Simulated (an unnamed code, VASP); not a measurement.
One calculation of YN, two programs

The input INCAR:

```
PREC = Accurate
ENCUT = 600
EDIFF = 1E-6
ISMEAR = -1
SIGMA = 0.05
LREAL = False
LASPH = True
NELM = 120
ALGO = Normal
ISIF = 2
LWAVE = False
LCHARG = True
GGA = PE
LELF = True
LVHAR = True
NBANDS = 15
GGA_COMPAT = False
```

KPOINTS

```
regular mesh
0
Gamma
  9 9 9
```

The input POSCAR:

```
YN
1.0
    3.3323732813      0.0000000000      0.0000000000
   -1.6661816742      2.8859199494      0.0000000000
    0.0000000000      0.0000000000      3.0322313290
Y N
1 1
Direct
    0.6666700000      0.3333300000      0.0000000000
    0.3333300000      0.6666700000      0.5000000000
```

The input input.yaml:

```yaml
crystal:
  lattice:
    - [3.3323732813, 0.0, 0.0]
    - [-1.6661816742, 2.8859199494, 0.0]
    - [0.0, 0.0, 3.032231329]
  atoms:
    - { symbol: "Y", position: [0.66667, 0.33333, 0.0] }
    - { symbol: "N", position: [0.33333, 0.66667, 0.5] }
hamiltonian:
  xc: pbe
  pseudopotentials: { kind: paw, paw: { folder: soft_1 } }
kpoints:
  mp_grid: { grid: [9, 9, 9] }
scf:
  occupations: { method: fermi_dirac, width: 0.05 }
output:
  forces: true
  stress: true
  eigenvalues: true
```

Alike in both runs: task single point; functional PBE; k mesh 9 × 9 × 9; occupations fermi-dirac, width 0.05 eV; no spin polarisation.

```csv
,VASP,unnamed code
version,VASP 6.6.1,unnamed code
potentials or method,"VASP PAW PBE potentials, release 64 (Y_sv, N)",unnamed-code PAW soft_1
plane-wave cutoff (eV),600,420
valence electrons in the cell,16,16
```

|  | VASP | unnamed code | unnamed code less VASP |
| --- | --- | --- | --- |
| gap on the k mesh at the Fermi level (eV) | 0.16 | 0.16 | -0.004 |
| least direct gap on the mesh (eV) | 0.16 | 0.16 | -0.004 |
| pressure (GPa) | 2.8 | 3.0 | +0.24 |
| traceless stress, the component that is largest in VASP (GPa) | 0.41 | 0.39 | -0.017 |

With one functional, cell and mesh, what is left measures potentials, basis and numerics.

Noted on the unnamed code's run: odd divisions of the mesh miss points on the zone boundary, where band edges often lie, so the gap on the mesh can be too wide.

Run times:

- unnamed code: 1.2 s of wall time on 1 thread of an Intel Xeon at 2.3 GHz, started by `dft run input.yaml --threads 1 --pin off --max-ram 3584MiB --backend cpu --events-out ev --progress --plain --runs-dir out`.

Each time is that of a single run on a host shared with other jobs, which can slow it. A run may also have computed things that aren't shown. The unnamed code was a development build. These times show the scale of the cost.
